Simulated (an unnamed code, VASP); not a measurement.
**Two plane-wave programs on ZnSe**

The input INCAR:

```
SYSTEM = ZnSe
  PREC = Accurate
  ENCUT = 520
  EDIFF = 1E-6
  ISMEAR = 0
  SIGMA = 0.05
  LREAL = .FALSE.
  LASPH = .TRUE.
  NELM = 80
  ALGO = Normal
  ISIF = 2
  LWAVE = .FALSE.
  LCHARG = .FALSE.
  LDIPOL = .TRUE.
  IDIPOL = 3
  DIPOL = 0.5 0.5 0.503
  GGA = PE
  NBANDS = 46
```

Contents of KPOINTS:

```
regular mesh
0
G
  15 15 1
  0 0 0
```

The input POSCAR:

```
ZnSe
1.0
    4.0075983900      0.0000000000      0.0000000000
    0.0000000000      4.0075983900      0.0000000000
    0.0000000000      0.0000000000     26.9182999273
Se Zn
4 4
Direct
    0.0000000000      0.5000000000      0.3157703132
    0.5000000000      0.0000000000      0.4210444155
    0.0000000000      0.5000000000      0.5304732942
    0.5000000000      0.0000000000      0.6400769793
    0.5000000000      0.5000000000      0.3684073696
    0.0000000000      0.0000000000      0.4736814718
    0.5000000000      0.5000000000      0.5820133035
    0.0000000000      0.0000000000      0.6925008925
```

Input for the unnamed code:

```yaml
crystal:
  lattice:
    - [4.00759839, 0.0, 0.0]
    - [0.0, 4.00759839, 0.0]
    - [0.0, 0.0, 26.9182999273]
  atoms:
    - { symbol: Se, position: [0.0, 0.5, 0.3157703132] }
    - { symbol: Zn, position: [0.5, 0.5, 0.3684073696] }
    - { symbol: Se, position: [0.5, 0.0, 0.4210444155] }
    - { symbol: Zn, position: [0.0, 0.0, 0.4736814718] }
    - { symbol: Se, position: [0.0, 0.5, 0.5304732942] }
    - { symbol: Zn, position: [0.5, 0.5, 0.5820133035] }
    - { symbol: Se, position: [0.5, 0.0, 0.6400769793] }
    - { symbol: Zn, position: [0.0, 0.0, 0.6925008925] }
basis:
  ecutwfc: 420.0
  fft_grid_basis: typed
kpoints:
  mp_grid: { grid: [15, 15, 1] }
hamiltonian:
  xc: pbe
  pseudopotentials: { kind: paw }
scf:
  occupations: { method: gaussian, width: 0.05 }
output:
  forces: true
  eigenvalues: true
  band_densities:
    - { e_range: [-2.0, -1.0] }
    - { e_range: [-1.0, -0.5] }
    - { e_range: [-0.5, -0.25] }
    - { e_range: [-0.25, 0.0] }
    - { e_range: [0.0, 0.25] }
    - { e_range: [0.25, 0.5] }
    - { e_range: [0.5, 1.0] }
    - { e_range: [1.0, 1.5] }
  band_residual_tolerance: 1.0e-05
  write_potential: true
  elf: true
  write_density: true
  volumetric_format: npy
efield:
  axis: 3
  dipole_correction: true
  ramp_width: 0.04
checkpoint:
  read: start.run
  write: ck
  compress: false
  write_wavefunctions: false
  write_every: 100000
```

Alike in both runs: task single point; functional PBE; k mesh 15 × 15 × 1; occupations gaussian, width 0.05 eV; no spin polarisation.

```csv
,VASP,unnamed code
version,VASP 6.6.1,unnamed code
potentials or method,"VASP PAW PBE potentials, release 64 (Se, Zn)","scalar-relativistic, plane waves, PAW"
plane-wave cutoff (eV),520,420
valence electrons in the cell,72,112
```

|  | VASP | unnamed code | unnamed code less VASP |
| --- | --- | --- | --- |
| gap on the k mesh at the Fermi level (eV) | none | none | - |
| rms of the force components (eV/Å) | 0.197 | 0.197 | +0.0004 |

A gap of «none» marks a metal or a gap that the smearing closes. VASP's potentials hold 72 valence electrons a cell and the unnamed code's 112, so a difference there can come from the potentials and not from the codes. The unnamed code's warnings: published levels not confirmed, xc potential rough in thin density.

Cost of the runs:

|  | unnamed code | VASP |
| --- | --- | --- |
| wall time | 82 s | not given |
| run on | 2 threads | 1 core |
| processor | Intel Xeon 6975P-C (Granite Rapids) | Intel Xeon 6975P-C (Granite Rapids) |
| launch command | `dft run input.yaml --threads 2 --pin off --max-ram 4423MiB --backend cpu --events-out ev --progress --plain --runs-dir out` | `mpirun -np 1 vasp_std > vasp.out` |

Each run was timed once on a shared host, so it is rough. A time includes anything else that the run computed. The unnamed code was a development build.
